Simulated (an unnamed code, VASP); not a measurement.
**One calculation of Ge, two programs**

```xyz
2
Lattice="0.0000 2.8712 2.7439 2.8712 0.0000 2.7439 2.8712 2.8712 0.0000" Properties=species:S:1:pos:R:3 pbc="T T T"
Ge    2.8712    2.8712    2.7439
Ge    4.3068    4.3068    4.1159
```

Change from the starting cell: strain +0.015 along x and y, -0.030 along z, atoms carried along.

Alike in both runs: task single point; functional PBE; k mesh 14 × 14 × 14; occupations gaussian, width 0.15 eV; no spin polarisation.

```csv
,VASP,unnamed code
version,VASP 6.6.1,unnamed code
potentials or method,"VASP PAW PBE potentials, release 64 (Ge_d)","scalar-relativistic, plane waves, PAW"
plane-wave cutoff (eV),520,420
valence electrons in the cell,28,28
```

The unnamed code gave:

* gap on the k mesh at the Fermi level (eV): 0.13
* least direct gap on the mesh (eV): 0.20
* pressure (GPa): 3.7
* traceless stress, the component that is largest in VASP (GPa): 1.94

**Question.** Estimate VASP's values.

**Answer.** gap on the k mesh at the Fermi level (eV): 0.13; least direct gap on the mesh (eV): 0.20; pressure (GPa): 3.7; traceless stress, the component that is largest in VASP (GPa): 1.95.

Time and hardware:

|  | VASP | unnamed code |
| --- | --- | --- |
| wall time | not given | 8.9 s |
| run on | 1 core | 1 thread |
| processor | Intel Xeon 6975P-C (Granite Rapids) | AMD EPYC 7R43 (Zen 3) |
| launch command | `mpirun -np 1 vasp_std > vasp.out` | `dft run input.yaml --threads 1 --pin off --max-ram 2560MiB --backend cpu --events-out ev --progress --plain --runs-dir out` |

Each run was timed once on a host shared with other jobs, which can slow it. A run may also have computed things that aren't shown. The unnamed code was a development build. These times show the scale of the cost.
